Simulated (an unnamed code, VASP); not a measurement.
# Ti2TeS in VASP and in the unnamed code

```
Ti Te S
1.0
     3.71944    0.00000    0.00000
    -1.85972    3.22113    0.00000
     0.00000    0.00000   12.25870
Ti Te S
4 2 2
Direct
  0.66667 0.33333 0.90929
  0.33333 0.66667 0.09071
  0.66667 0.33333 0.59071
  0.33333 0.66667 0.40929
  0.66667 0.33333 0.25000
  0.33333 0.66667 0.75000
  0.00000 0.00000 0.00000
  0.00000 0.00000 0.50000
```

Alike in both runs: functional PBE; k mesh 12 × 12 × 4; occupations gaussian, width 0.1 eV; no spin polarisation.

The unnamed code relaxed the structure, and its values are those at the end. VASP's run is a single point on that final structure, the one shown.

|  | VASP | unnamed code |
| --- | --- | --- |
| version | VASP 6.6.1 | unnamed code |
| potentials or method | VASP PAW PBE potentials, release 64 (Ti_sv, Te, S) | scalar-relativistic, plane waves, PAW |
| plane-wave cutoff (eV) | 500 | 420 |
| valence electrons in the cell | 72 | 92 |

The unnamed code gave:

| Item | Value |
| --- | --- |
| gap on the k mesh at the Fermi level (eV) | none |
| pressure (GPa) | 0.0 |
| rms of the force components (eV/Å) | 0.000 |

Q: Which values does VASP return?

A: gap on the k mesh at the Fermi level (eV): none; pressure (GPa): 0.1; rms of the force components (eV/Å): 0.006.

A gap of «none» marks a metal or a gap that the smearing closes. The functional is the same, so the differences come from potentials, cutoffs and numerics. VASP's potentials hold 72 valence electrons a cell and the unnamed code's 92, so a difference there can come from the potentials and not from the codes.

Neither program's run includes spin-orbit coupling.

Run times:

|  | VASP | unnamed code |
| --- | --- | --- |
| wall time | not given | 83 s |
| run on | 1 core | 1 thread |
| processor | virtual AMD Turin | Intel Xeon 6975P-C (Granite Rapids) |
| launch command | `mpirun -np 1 vasp_std > vasp.out` | `dft run input.yaml --threads 1 --pin off --max-ram 2560MiB --backend cpu --events-out ev --progress --plain --runs-dir out` |

Each time is that of a single run on a host shared with other jobs, which can slow it. The unnamed code's time covers its whole relaxation, of 5 steps. The unnamed code was a development build. These times show the scale of the cost.
